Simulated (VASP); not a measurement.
# BAs in VASP: single point with revPBE+D3(BJ)

Aim: the single point of BAs with revPBE+D3(BJ).

All numbers are computed with VASP 6.6.1; they aren't measurements. Logs are shortened: lines on timing, memory, paths and dates and some standing lists are left out, and cuts for length are marked.

**1. The cell of the first run**

The cell holds a slab with vacuum, 2 atoms: a = 3.341 Å, b = 3.341 Å, c = 21.320 Å, α = 90.00°, β = 90.00°, γ = 120.00°.

**2. Single point, revPBE+D3(BJ)**

File INCAR:

```
  PREC = Accurate
  ENCUT = 420
  EDIFF = 1E-6
  ISMEAR = 0
  SIGMA = 0.04
  LREAL = False
  LASPH = True
  NELM = 120
  ALGO = Normal
  ISIF = 2
  LWAVE = False
  LCHARG = False
  LDIPOL = True
  IDIPOL = 3
  DIPOL = 0.5 0.5 0.642
  GGA = RE
  IVDW = 12
  NBANDS = 11
  GGA_COMPAT = False
  NELMDL = -8
```

File KPOINTS:

```
Automatic mesh
0
Gamma
  12 12 1
```

File POSCAR:

```
BAs
1.0
    3.3406059672      0.0000000000      0.0000000000
   -1.6703029836      2.8930496316      0.0000000000
    0.0000000000      0.0000000000     21.3200000000
B As
1 1
Direct
    0.3333333333      0.6666666667      0.6441022343
    0.0000000000      0.0000000000      0.6393710614
```

Potentials or basis: VASP PAW PBE potentials, release 64 (B, As).

Command:

```
> cat potpaw_PBE.64/B/POTCAR potpaw_PBE.64/As/POTCAR > POTCAR
> mpirun -np 1 vasp_std > vasp.out
```

OUTCAR:

```text
PREC = Accurate
   ENCUT = 420
   EDIFF = 1E-6
   ISMEAR = 0
   LREAL = False
   LASPH = True
   NELM = 120
   ISIF = 2
   GGA = RE
   IVDW = 12
   NELMDL = -8
 IVDW          = 12

 ion  position               nearest neighbor table
   1  0.333  0.667  0.644-   2 1.93   2 1.93   2 1.93
   2  0.000  0.000  0.639-   1 1.93   1 1.93   1 1.93

  LATTYP: Found a hexagonal cell.
 ALAT       =     3.3406059672
 C/A-ratio  =     6.3820756501

  Lattice vectors:

 A1 = (   3.3406059672,   0.0000000000,   0.0000000000)
 A2 = (  -1.6703029836,   2.8930496316,   0.0000000000)
 A3 = (   0.0000000000,   0.0000000000,  21.3200000000)

Analysis of symmetry for initial positions (statically):
=====================================================================
 Subroutine PRICEL returns:
 Original cell was already a primitive cell.

 Routine SETGRP: Setting up the symmetry group for a
 hexagonal supercell.

 Subroutine GETGRP returns: Found  6 space group operations
 (whereof  6 operations were pure point group operations)
 out of a pool of 24 trial point group operations.

The static configuration has the point symmetry C_3v.

Analysis of symmetry for dynamics (positions and initial velocities):
=====================================================================
 Subroutine PRICEL returns:
 Original cell was already a primitive cell.

 Routine SETGRP: Setting up the symmetry group for a
 hexagonal supercell.

 Subroutine GETGRP returns: Found  6 space group operations
 (whereof  6 operations were pure point group operations)
 out of a pool of 24 trial point group operations.

The dynamic configuration has the point symmetry C_3v.

 Subroutine INISYM returns: Found  6 space group operations
 (whereof  6 operations are pure point group operations),
 and found     1 'primitive' translations

----------------------------------------------------------------------------------------

                                     Primitive cell

  volume of cell :     206.0480

  direct lattice vectors                    reciprocal lattice vectors
     3.340605967  0.000000000  0.000000000     0.299346888  0.172828006  0.000000000
    -1.670302984  2.893049632  0.000000000     0.000000000  0.345656013  0.000000000
     0.000000000  0.000000000 21.320000000     0.000000000  0.000000000  0.046904315

  length of vectors
     3.340605967  3.340605967 21.320000000     0.345656013  0.345656013  0.046904315

  position of ions in fractional coordinates (direct lattice)
     0.333333333  0.666666667  0.644102234
     0.000000000  0.000000000  0.639371061

  ion indices of the primitive-cell ions
   primitive index   ion index
[... 86 lines left out ...]
   IMIX   =      4    mixing-type and parameters
     AMIX     =   0.40;   BMIX     =  1.00
     AMIX_MAG =   1.60;   BMIX_MAG =  1.00
  volume/ion in A,a.u.               =     103.02       695.24
  Fermi-wavevector in a.u.,A,eV,Ry     =   0.554347  1.047565  4.181085  0.307301
  Thomas-Fermi vector in A             =   1.587614
   LORBIT       =      0    0 simple, 1 ext, 2 COOP (PROOUT), +10 PAW based schemes
   GGA     = RE    functional components
   LHFCALC =     F    Hartree Fock is set to
   AEXX    =    0.0000 exact exchange contribution
   IVDW    =    12    specifies the selected vdW correction
   LEPSILON=     F    determine dielectric tensor
   LRPA    =     F    only Hartree local field effects (RPA)
 non-spin polarized calculation
 Gauss-broadening in eV      SIGMA  =   0.04
  energy-cutoff  :      420.00
  volume of cell :      206.05
 maximum number of plane-waves:      4083
 NGX is ok and might be reduce to    24
   NGX = 11   NGY = 11   NGZ = 71

 dipolmoment           0.000000      0.000000     -0.000001 electrons x Angstroem

 number of electron       8.0000001 magnetization

 dipolmoment           0.000000      0.000000      0.004622 electrons x Angstroem

 Free energy of the ion-electron system (eV)
  ---------------------------------------------------
  ext. energy  EPLUGINS =         0.00000000
  ---------------------------------------------------
  free energy    TOTEN  =       -10.16552384 eV

  energy without entropy =      -10.16552384  energy(sigma->0) =      -10.16552384

 E-fermi :  -3.1476     XC(G=0):  -2.0570

 val. band max:       -3.3801832153   @ k =   0.3333   0.3333   0.0000
 cond. band min:      -2.6231472057   @ k =   0.3333   0.3333   0.0000
 fundamental gap:      0.7570360095
 Fermi energy:        -3.1476286606

 k-point     1 :       0.0000    0.0000    0.0000
  band No.  band energies     occupation
      1     -17.3616      2.00000
      2      -7.4293      2.00000
      3      -4.8108      2.00000
      4      -4.8108      2.00000
      5       0.1561      0.00000
      6       0.8949      0.00000
      7       1.1200      0.00000
      8       1.4524      0.00000
      9       1.6055      0.00000
     10       1.6055      0.00000
     11       2.3493      0.00000
[... 239 lines left out ...]
 k-point    19 :       0.3333    0.3333    0.0000
  band No.  band energies     occupation
      1     -14.3007      2.00000
      2     -11.3617      2.00000
      3      -9.4723      2.00000
      4      -3.3802      2.00000
      5      -2.6231      0.00000
      6       3.0757      0.00000
      7       3.5359      0.00000
      8       5.3418      0.00000
      9       5.9427      0.00000
     10       6.2586      0.00000
     11       6.8024      0.00000

------------------------ aborting loop because EDIFF is reached ----------------------------------------

 vacuum level on the upper side and lower side of the slab       (xc-potential included)        -0.137        -0.218

 Edisp (eV)   -0.56106

 E8    (eV) :    -0.3910

  FORCE on cell =-STRESS in cart. coord.  units (eV):
  Direction    XX          YY          ZZ          XY          YZ          ZX
  --------------------------------------------------------------------------------------
  -------------------------------------------------------------------------------------
  Total       1.39924     1.39924    -0.01496     0.00000    -0.00000     0.00000
  in kB      10.88011    10.88011    -0.11629     0.00000    -0.00000     0.00000
  external pressure =        7.21 kB  Pullay stress =        0.00 kB

 VOLUME and BASIS-vectors are now :
 -----------------------------------------------------------------------------
  energy-cutoff  :      420.00
  volume of cell :      206.05
      direct lattice vectors                 reciprocal lattice vectors
     3.340605967  0.000000000  0.000000000     0.299346888  0.172828006  0.000000000
    -1.670302984  2.893049632  0.000000000     0.000000000  0.345656013  0.000000000
     0.000000000  0.000000000 21.320000000     0.000000000  0.000000000  0.046904315

 POSITION                                       TOTAL-FORCE (eV/Angst)
 -----------------------------------------------------------------------------------
     -0.00000      1.92870     13.73226        -0.000000      0.000000     -0.087426
      0.00000      0.00000     13.63139         0.000000     -0.000000      0.087426
 -----------------------------------------------------------------------------------
    total drift:                               -0.000000      0.000000     -0.000045

  FREE ENERGIE OF THE ION-ELECTRON SYSTEM (eV)
  ---------------------------------------------------
  free  energy   TOTEN  =       -10.7265885416 eV

  energy  without entropy=      -10.7265885416  energy(sigma->0) =      -10.72658854

 vacuum level on the upper side and lower side of the slab         1.276         1.190
```

stdout:

```text
POSCAR found type information on POSCAR B As
 POSCAR found :  2 types and       2 ions
 scaLAPACK will be used
 -----------------------------------------------------------------------------
|                                                                             |
|                                                                             |
|     You enforced a specific xc type in the INCAR file but a different       |
|     I HOPE YOU KNOW WHAT YOU ARE DOING!                                     |
|                                                                             |
 -----------------------------------------------------------------------------

 LDA part: xc-table for (Slater+PW92), standard interpolation
 POSCAR, INCAR and KPOINTS ok, starting setup
 FFT: planning ... GRIDC
 FFT: planning ... GRID_SOFT
 FFT: planning ... GRID
 WAVECAR not read
 entering main loop
```

Run time: 45 s. Hardware: 1 thread of Intel Xeon 8481C, shared host; peak memory 0.28 GiB.

What came out:

```yaml
Free_energy: -10.7266 eV
Largest_force: 0.087 eV/Å
Band_gap_on_the_k_mesh: 0.76 eV
Dispersion_energy_per_atom: -0.281 eV
```

Forces in eV/Å, atoms in the order of the input:
```
B    0.000  0.000 -0.087
As   0.000  0.000  0.087
```

Caveat: semilocal functionals underestimate gaps, and a narrow one can read as zero; the PAW data sets were made with another functional, which shifts forces and pressure a little.
